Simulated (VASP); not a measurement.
# P in VASP: single point with PBEsol+D4

Aim: the single point of P with PBEsol+D4.

Everything below comes from runs of VASP 6.6.1. Logs are shortened: lines on timing, memory, paths and dates and some standing lists are left out, and cuts for length are marked.

## 1. The cell of the first run

The cell holds a slab with vacuum, 4 atoms: a = 3.192 Å, b = 4.450 Å, c = 30.109 Å, α = 90.00°, β = 90.00°, γ = 90.00°.

## 2. Single point, PBEsol+D4

File INCAR:

```
ALGO     = Normal         # electronic algorithm
DIPOL    = 0.5 0.5 0.711
EDIFF    = 1E-6           # SCF threshold, eV
ENCUT    = 400            # plane-wave cutoff, eV
GGA      = PS             # functional
GGA_COMPAT= F            
IDIPOL   = 3            
ISIF     = 2              # what is computed and relaxed
ISMEAR   = 0              # smearing method
IVDW     = 13             # dispersion correction
LASPH    = T              # aspherical terms in the spheres
LCHARG   = F              # write CHGCAR
LDIPOL   = T            
LREAL    = F              # projectors in reciprocal space
LWAVE    = F              # write WAVECAR
NBANDS   = 18             # bands
NELM     = 120            # most SCF steps
NELMDL   = -8           
PREC     = Accurate       # precision mode
SIGMA    = 0.04           # smearing width, eV
```

File KPOINTS:

```
k-points
0
Gamma
  12 9 1
```

File POSCAR:

```
P
1.0
    3.1924730550      0.0000000000      0.0000000000
    0.0000000000      4.4501139555      0.0000000000
    0.0000000000      0.0000000000     30.1085305670
P
4
Direct
    0.0000000000      0.5841178815      0.6756795346
    0.5000000000      0.9158821185      0.6756795346
    0.5000000000      0.0835848902      0.7473117902
    0.0000000000      0.4164151098      0.7473117902
```

Potentials or basis: VASP PAW PBE potentials, release 64 (P).

Started as:

```bash
$ cat potpaw_PBE.64/P/POTCAR > POTCAR
$ mpirun -np 1 vasp_std > vasp.out
```

OUTCAR:

```text
EDIFF = 1E-6
   ENCUT = 400
   GGA = PS
   ISIF = 2
   ISMEAR = 0
   IVDW = 13
   LASPH = T
   LREAL = F
   NELM = 120
   NELMDL = -8
   PREC = Accurate

 ion  position               nearest neighbor table
   1  0.000  0.584  0.676-   2 2.17   2 2.17   4 2.28
   2  0.500  0.916  0.676-   1 2.17   1 2.17   3 2.28
   3  0.500  0.084  0.747-   4 2.18   4 2.18   2 2.28
   4  0.000  0.416  0.747-   3 2.18   3 2.18   1 2.28

  LATTYP: Found a simple orthorhombic cell.
 ALAT       =     3.1924730550
 B/A-ratio  =     1.3939393940
 C/A-ratio  =     9.4310993541

  Lattice vectors:

 A1 = (   3.1924730550,   0.0000000000,   0.0000000000)
 A2 = (   0.0000000000,   4.4501139555,   0.0000000000)
 A3 = (   0.0000000000,   0.0000000000,  30.1085305670)

Analysis of symmetry for initial positions (statically):
=====================================================================
 Subroutine PRICEL returns:
 Original cell was already a primitive cell.

 Routine SETGRP: Setting up the symmetry group for a
 simple orthorhombic supercell.

 Subroutine GETGRP returns: Found  4 space group operations
 (whereof  2 operations were pure point group operations)
 out of a pool of  8 trial point group operations.

The static configuration has the point symmetry C_1h.
 The point group associated with its full space group is C_2v.

Analysis of symmetry for dynamics (positions and initial velocities):
=====================================================================
 Subroutine PRICEL returns:
 Original cell was already a primitive cell.

 Routine SETGRP: Setting up the symmetry group for a
 simple orthorhombic supercell.

 Subroutine GETGRP returns: Found  4 space group operations
 (whereof  2 operations were pure point group operations)
 out of a pool of  8 trial point group operations.

The dynamic configuration has the point symmetry C_1h.
 The point group associated with its full space group is C_2v.

 Subroutine INISYM returns: Found  4 space group operations
 (whereof  2 operations are pure point group operations),
 and found     1 'primitive' translations

----------------------------------------------------------------------------------------

                                     Primitive cell

  volume of cell :     427.7479

  direct lattice vectors                    reciprocal lattice vectors
     3.192473055  0.000000000  0.000000000     0.313236786  0.000000000  0.000000000
     0.000000000  4.450113955  0.000000000     0.000000000  0.224713347  0.000000000
     0.000000000  0.000000000 30.108530567     0.000000000  0.000000000  0.033213178

  length of vectors
     3.192473055  4.450113955 30.108530567     0.313236786  0.224713347  0.033213178

  position of ions in fractional coordinates (direct lattice)
     0.000000000  0.584117881  0.675679535
     0.500000000  0.915882119  0.675679535
     0.500000000  0.083584890  0.747311790
     0.000000000  0.416415110  0.747311790

  ion indices of the primitive-cell ions
   primitive index   ion index
                 1           1
                 2           2
                 3           3
                 4           4

----------------------------------------------------------------------------------------

 KPOINTS: k-points

Automatic generation of k-mesh.
 Grid dimensions read from file:
 generate k-points for:   12    9    1

 Generating k-lattice:

  Cartesian coordinates                     Fractional coordinates (reciprocal lattice)
     0.026103066  0.000000000  0.000000000     0.083333333  0.000000000  0.000000000
     0.000000000  0.024968150  0.000000000     0.000000000  0.111111111  0.000000000
     0.000000000  0.000000000  0.033213178     0.000000000  0.000000000  1.000000000

  Length of vectors
     0.026103066  0.024968150  0.033213178

  Shift w.r.t. Gamma in fractional coordinates (k-lattice)
     0.000000000  0.000000000  0.000000000

 Subroutine IBZKPT returns following result:
 ===========================================

 Found     35 irreducible k-points:

 Following reciprocal coordinates:
            Coordinates               Weight
  0.000000  0.000000  0.000000      1.000000
  0.083333  0.000000  0.000000      2.000000
  0.166667  0.000000  0.000000      2.000000
  0.250000  0.000000  0.000000      2.000000
  0.333333  0.000000  0.000000      2.000000
  0.416667  0.000000  0.000000      2.000000
[... 16 lines left out ...]
  0.083333  0.333333  0.000000      4.000000
  0.166667  0.333333  0.000000      4.000000
 [... further k-points ...]
   k-points           NKPTS =     35   k-points in BZ     NKDIM =     35   number of bands    NBANDS=     18
   number of dos      NEDOS =    301   number of ions     NIONS =      4
   total plane-waves  NPLWV = 141120
   dimension x,y,z NGX =    24 NGY =   30 NGZ =  196
   dimension x,y,z NGXF=    48 NGYF=   60 NGZF=  392
   ions per type =               4
   NGX,Y,Z   is equivalent  to a cutoff of  12.50, 11.21, 10.82 a.u.
   NGXF,Y,Z  is equivalent  to a cutoff of  25.00, 22.41, 21.64 a.u.
 SYSTEM =  unknown system
   PREC   = accura    normal or accurate (medium, high low for compatibility)
   ISTART =      0    job   : 0-new  1-cont  2-samecut
   ICHARG =      2    charge: 1-file 2-atom 10-const
   ISPIN  =      1    spin polarized calculation?
   LNONCOLLINEAR =      F non collinear calculations
   LSORBIT =      F    spin-orbit coupling
   LASPH  =      T    aspherical Exc in radial PAW
   ENCUT  =  400.0 eV  29.40 Ry    5.42 a.u.   5.21  7.26 49.10*2*pi/ulx,y,z
   NELM   =    120;   NELMIN=  2; NELMDL= -8     # of ELM steps
   EDIFF  = 0.1E-05   stopping-criterion for ELM
   LREAL  =      F    real-space projection
   EDIFFG = 0.1E-04   stopping-criterion for IOM
   NSW    =      0    number of steps for IOM
   IBRION =     -1    ionic relax: 0-MD 1-quasi-New 2-CG
   NFREE  =      0    steps in history (QN), initial steepest desc. (CG)
   ISIF   =      2    stress and relaxation
   ISYM   =      2    0-nonsym 1-usesym 2-fastsym
   POTIM  = 0.5000    time-step for ionic-motion
   TEBEG  =    0.0;   TEEND  =   0.0 temperature during run
   PSTRESS=    0.0 pullay stress
   NELECT =      20.0000    total number of electrons
   NUPDOWN=      -1.0000    fix difference up-down
   EMIN   =  10.00;   EMAX   =-10.00  energy-range for DOS
   EFERMI =   0.00;   METHOD = LEGACY
   ISMEAR =     0;   SIGMA  =   0.04  broadening in eV -4-tet -1-fermi 0-gaus
   EFERMI_NEDOS =   21; number of points for ismear=-14 and -15
   IALGO  =     38    algorithm
   IMIX   =      4    mixing-type and parameters
     AMIX     =   0.40;   BMIX     =  1.00
     AMIX_MAG =   1.60;   BMIX_MAG =  1.00
  volume/ion in A,a.u.               =     106.94       721.65
  Fermi-wavevector in a.u.,A,eV,Ry     =   0.589778  1.114520  4.732631  0.347839
  Thomas-Fermi vector in A             =   1.637564
   LORBIT       =      0    0 simple, 1 ext, 2 COOP (PROOUT), +10 PAW based schemes
   GGA     = PS    functional components
   LHFCALC =     F    Hartree Fock is set to
   AEXX    =    0.0000 exact exchange contribution
   IVDW    =    13    specifies the selected vdW correction
   LEPSILON=     F    determine dielectric tensor
   LRPA    =     F    only Hartree local field effects (RPA)
 non-spin polarized calculation
 Gauss-broadening in eV      SIGMA  =   0.04
  energy-cutoff  :      400.00
  volume of cell :      427.75
 maximum number of plane-waves:      7830
 NGX is ok and might be reduce to    24

 number of electron      20.0000000 magnetization

 dipolmoment           0.000000      0.000000     -0.000060 electrons x Angstroem

 Free energy of the ion-electron system (eV)
  ---------------------------------------------------
  ext. energy  EPLUGINS =         0.00000000
  ---------------------------------------------------
  free energy    TOTEN  =       -22.78795560 eV

  energy without entropy =      -22.78795560  energy(sigma->0) =      -22.78795560

 E-fermi :  -2.7614     XC(G=0):  -2.1162

 val. band max:       -2.9185369497   @ k =   0.0833   0.0000   0.0000
 cond. band min:      -2.6078708818   @ k =   0.0000   0.0000   0.0000
 fundamental gap:      0.3106660679
 Fermi energy:        -2.7613982565

 k-point     1 :       0.0000    0.0000    0.0000
  band No.  band energies     occupation
      1     -18.3031      2.00000
      2     -15.8916      2.00000
      3     -11.8141      2.00000
      4      -8.9687      2.00000
      5      -7.8188      2.00000
      6      -7.6102      2.00000
[... 10 lines left out ...]
     17       2.0006      0.00000
     18       2.2028      0.00000

 k-point     2 :       0.0833    0.0000    0.0000
  band No.  band energies     occupation
      1     -18.2128      2.00000
      2     -15.7988      2.00000
      3     -11.8343      2.00000
      4      -8.8954      2.00000
      5      -7.7375      2.00000
      6      -7.6414      2.00000
[... 10 lines left out ...]
     17       2.1036      0.00000
     18       2.2975      0.00000

 k-point     3 :       0.1667    0.0000    0.0000
  band No.  band energies     occupation
      1     -17.9428      2.00000
      2     -15.5211      2.00000
      3     -11.9635      2.00000
      4      -8.6815      2.00000
      5      -7.9571      2.00000
      6      -7.6754      2.00000
[... 10 lines left out ...]
     17       2.0203      0.00000
     18       2.4441      0.00000

 k-point     4 :       0.2500    0.0000    0.0000
  band No.  band energies     occupation
      1     -17.4964      2.00000
      2     -15.0601      2.00000
      3     -12.3876      2.00000
      4      -8.9453      2.00000
      5      -8.3655      2.00000
      6      -8.3504      2.00000
[... 375 lines left out ...]
      4     -10.7380      2.00000
      5      -7.0463      2.00000
      6      -5.6579      2.00000
[... 10 lines left out ...]
     17       2.3113      0.00000
     18       2.6013      0.00000

 k-point    23 :       0.0833    0.3333    0.0000
  band No.  band energies     occupation
      1     -17.6488      2.00000
      2     -16.3749      2.00000
      3     -12.1174      2.00000
      4     -10.6803      2.00000
      5      -6.9872      2.00000
      6      -6.5859      2.00000
[... 10 lines left out ...]
     17       2.4105      0.00000
     18       2.6559      0.00000

 k-point    24 :       0.1667    0.3333    0.0000
  band No.  band energies     occupation
      1     -17.3832      2.00000
      2     -16.1125      2.00000
      3     -12.0262      2.00000
      4     -10.5387      2.00000
      5      -7.8496      2.00000
      6      -7.0650      2.00000
[... 10 lines left out ...]
     17       2.6570      0.00000
     18       2.7021      0.00000

 [... further k-points ...]

------------------------ aborting loop because EDIFF is reached ----------------------------------------

 vacuum level on the upper side and lower side of the slab       (xc-potential included)        -0.013        -0.012

  DFT-D4 for vdW energy calculation

  Edisp (eV):   -0.55592

  FORCE on cell =-STRESS in cart. coord.  units (eV):
  Direction    XX          YY          ZZ          XY          YZ          ZX
  --------------------------------------------------------------------------------------
  -------------------------------------------------------------------------------------
  Total       2.40357     0.37203    -1.39890     0.00000     0.00000     0.00000
  in kB       9.00283     1.39349    -5.23972     0.00000     0.00000     0.00000
  external pressure =        1.72 kB  Pullay stress =        0.00 kB

 VOLUME and BASIS-vectors are now :
 -----------------------------------------------------------------------------
  energy-cutoff  :      400.00
  volume of cell :      427.75
      direct lattice vectors                 reciprocal lattice vectors
     3.192473055  0.000000000  0.000000000     0.313236786  0.000000000  0.000000000
     0.000000000  4.450113955  0.000000000     0.000000000  0.224713347  0.000000000
     0.000000000  0.000000000 30.108530567     0.000000000  0.000000000  0.033213178

 POSITION                                       TOTAL-FORCE (eV/Angst)
 -----------------------------------------------------------------------------------
      0.00000      2.59939     20.34372         0.000000     -0.307267      0.323410
      1.59624      4.07578     20.34372         0.000000      0.307267      0.323410
      1.59624      0.37196     22.50046         0.000000     -0.241019     -0.323410
      0.00000      1.85309     22.50046         0.000000      0.241019     -0.323410
 -----------------------------------------------------------------------------------
    total drift:                               -0.000000     -0.000000     -0.000067

  FREE ENERGIE OF THE ION-ELECTRON SYSTEM (eV)
  ---------------------------------------------------
  free  energy   TOTEN  =       -23.3438805407 eV

  energy  without entropy=      -23.3438805405  energy(sigma->0) =      -23.34388054

 vacuum level on the upper side and lower side of the slab         1.923         1.924
```

It took 3.9 min on 1 thread of Intel Xeon (Emerald Rapids), shared host; peak memory 0.43 GiB.

What came out:

| Quantity | Value |
| --- | --- |
| Free energy | -23.3439 eV |
| Largest force | 0.446 eV/Å |
| Band gap on the k mesh | 0.31 eV (least direct gap 0.32 eV) |
| Dispersion energy per atom | -0.139 eV |

Forces on the atoms (eV/Å):
```
P    0.000 -0.307  0.323
P    0.000  0.307  0.323
P    0.000 -0.241 -0.323
P    0.000  0.241 -0.323
```

Caveat: the PAW data sets were made with another functional, which shifts forces and pressure a little.
